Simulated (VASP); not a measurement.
A run of VASP 6.6.1 is set up as follows.

Contents of INCAR:

```
ALGO = Normal
EDIFF = 1E-8
ENCUT = 520
GGA = PE
GGA_COMPAT = F
ISIF = 2
ISMEAR = 0
LASPH = T
LCHARG = F
LEPSILON = T
LREAL = F
LWAVE = F
NELM = 120
PREC = Accurate
SIGMA = 0.01
```

File KPOINTS:

```
k-points
0
Gamma
  8 8 8
```

The input POSCAR:

```
SiC
1.0
    0.0000000000      2.1790000000      2.1790000000
    2.1790000000      0.0000000000      2.1790000000
    2.1790000000      2.1790000000      0.0000000000
Si C
1 1
Direct
    0.0000000000      0.0000000000      0.0000000000
    0.2500000000      0.2500000000      0.2500000000
```

Potentials or basis: VASP PAW PBE potentials, release 64 (Si, C).

Run with:

```console
$ cat potpaw_PBE.64/Si/POTCAR potpaw_PBE.64/C/POTCAR > POTCAR
$ mpirun -np 1 vasp_std > vasp.out
```

Question: Predict the electronic dielectric tensor (diagonal).

Answer: 7.11.

Question: Predict the Born charges (mean of the diagonal).

Answer: Si +2.70; C -2.70 e.

Question: What does it give for the band gap on the k mesh?

Answer: 1.36 eV (least direct gap 4.54 eV).

Electronic dielectric tensor:
```
7.11 0.00 0.00
0.00 7.11 0.00
0.00 0.00 7.11
```

A k mesh can miss the band edges. PBE gaps usually lie below the measured ones, often by a third to a half.

The VASP run behind this (2 atoms in its input) needed 47 s on one MPI rank of Intel Xeon (Emerald Rapids). The host was shared with other jobs.
